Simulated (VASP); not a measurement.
Wanted: the native input for a VASP 6.6.1 run.

```
Task                   : single point
Functional             : PBE
Dispersion             : D3(BJ)
Potentials or basis    : VASP PAW PBE potentials, release 64 (In_d, Sb)
Cutoff                 : 520 eV
k mesh                 : 10 × 10 × 10
Occupations            : gaussian, width 0.15 eV
Spin                   : no spin polarisation
Dipole correction      : no
Further INCAR settings : ALGO = Normal; EDIFF = 1e-06; NBANDS = 22
```

The structure of InSb3 lies in POSCAR:

```
InSb3
1.0
    4.7333130259      0.0000000000      0.0000000000
    0.0000000000      4.7333130259      0.0000000000
    0.0000000000      0.0000000000      5.1119780680
In Sb
1 3
Direct
    0.0000000000      0.0000000000      0.0000000000
    0.5000000000      0.0000000000      0.5000000000
    0.0000000000      0.5000000000      0.5000000000
    0.5000000000      0.5000000000      0.0000000000
```

This cell differs from its parent crystal: strain +0.000 along x and y, +0.080 along z.

These files were run (other wordings do the same):

INCAR

```
PREC = Accurate ; ENCUT = 520
EDIFF = 1E-6 ; ISMEAR = 0
SIGMA = 0.15 ; LREAL = False
LASPH = True ; NELM = 60
ALGO = Normal ; ISIF = 2
LWAVE = False ; LCHARG = True
GGA = PE ; IVDW = 12
LELF = True ; LVHAR = True
NBANDS = 22
```

KPOINTS

```
Automatic mesh
0
Gamma
  10 10 10
```

Potentials or basis: VASP PAW PBE potentials, release 64 (In_d, Sb).

Launch:

```bash
$ cat potpaw_PBE.64/In_d/POTCAR potpaw_PBE.64/Sb/POTCAR > POTCAR
$ mpirun -np 1 vasp_std > vasp.out
```

Results of the run:

| Quantity | Value |
| --- | --- |
| Pressure | -3.8 GPa |
| Band gap on the k mesh | zero (bands 14 and 15 overlap by 3.96 eV) |
| Dispersion energy per atom | -0.443 eV |

Caveat: the cell differs from its parent crystal (strain +0.000 along x and y, +0.080 along z); the cell stands under tension; spin-orbit coupling is left out, which moves the levels of the heavy elements.

Run time: 71 s on 1 thread of Intel(R) Xeon(R) 6975P-C (Granite Rapids), on a shared host, peak memory 0.44 GiB.
